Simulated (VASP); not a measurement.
Wanted: the native input for a VASP 6.6.1 run.

| Item | Value |
| --- | --- |
| Task | single point |
| Functional | PBEsol |
| Dispersion | D3(BJ) |
| Potentials or basis | VASP PAW PBE potentials, release 64 (S, W_sv, Se) |
| Cutoff | 400 eV |
| k mesh | 12 × 12 × 1 |
| Occupations | gaussian, width 0.04 eV |
| Spin | no spin polarisation |
| Dipole correction | yes |
| Further INCAR settings | ALGO = Normal; EDIFF = 1e-06; NBANDS = 20; NELMDL = -8 |

The structure of WSeS (v_ha.b) lies in POSCAR:

```
WSeS
1.0
    3.2404358972      0.0000000000      0.0000000000
   -1.6202179486      2.8062998063      0.0000000000
    0.0000000000      0.0000000000     24.7600000000
S W Se
1 1 1
Direct
    0.0000000000      0.0000000000      0.5597313587
    0.3333333333      0.6666666667      0.6208285912
    0.0000000000      0.0000000000      0.6891004816
```

One way to write it, as run:

INCAR

```
  ALGO = Normal
  DIPOL = 0.5 0.5 0.623
  EDIFF = 1E-6
  ENCUT = 400
  GGA = PS
  GGA_COMPAT = F
  IDIPOL = 3
  ISIF = 2
  ISMEAR = 0
  IVDW = 12
  LASPH = T
  LCHARG = F
  LDIPOL = T
  LREAL = F
  LWAVE = F
  NBANDS = 20
  NELM = 120
  NELMDL = -8
  PREC = Accurate
  SIGMA = 0.04
```

KPOINTS

```
k-points
0
Gamma
  12 12 1
```

Potentials or basis: VASP PAW PBE potentials, release 64 (S, W_sv, Se).

Command:

```sh
$ cat potpaw_PBE.64/S/POTCAR potpaw_PBE.64/W_sv/POTCAR potpaw_PBE.64/Se/POTCAR > POTCAR
$ mpirun -np 1 vasp_std > vasp.out
```

It gave:

- Largest force: 0.124 eV/Å
- Band gap on the k mesh: 1.66 eV, indirect (least direct gap 1.68 eV)
- Dispersion energy per atom: -0.263 eV

Caveat: the PAW data sets were made with another functional, which shifts forces and pressure a little; spin-orbit coupling is left out, which moves the levels of the heavy elements.

Run time: 67 s on 1 thread of Intel(R) Xeon(R) 6975P-C (Granite Rapids), with other jobs on the host, peak memory 0.32 GiB.
